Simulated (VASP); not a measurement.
Input of a VASP 6.6.1 run:

INCAR

```
SYSTEM = Pb
PREC = Accurate
ENCUT = 520
EDIFF = 1E-8
ISMEAR = -1
SIGMA = 0.08
LREAL = .FALSE.
LASPH = .TRUE.
NELM = 100
ALGO = Normal
ISIF = 2
LWAVE = .FALSE.
LCHARG = .FALSE.
GGA = PE
LEFG = .TRUE.
NBANDS = 13
```

Contents of KPOINTS:

```
regular mesh
0
G
  11 11 11
  0 0 0
```

The input POSCAR:

```
Pb
1.0
    3.2285817274      0.0000000000      0.0000000000
    0.0000000000      3.2285817274      0.0000000000
    0.0000000000      0.0000000000      3.2285817274
Pb
1
Direct
    0.0000000000      0.0000000000      0.0000000000
```

Potentials or basis: VASP PAW PBE potentials, release 64 (Pb_d).

The run is started by

```sh
$ cat potpaw_PBE.64/Pb_d/POTCAR > POTCAR
$ mpirun -np 1 vasp_std > vasp.out
```

(1) What does it give for the pressure?

(2) Predict the band gap on the k mesh.

Answers

(1) 0.9 GPa.

(2) zero (band 7 reaches 10.87 eV, above the bottom of band 8 at 4.26 eV).

Caveat: without QUAD_EFG the Cq values of the log hold for a quadrupole moment of 1 mb, not for the nuclei; spin-orbit coupling is left out, which moves the levels of the heavy elements.

Cost: the VASP run behind this took 18 s (wall time) on one MPI rank of AMD EPYC 7R43 (Zen 3). The host was shared with other jobs.
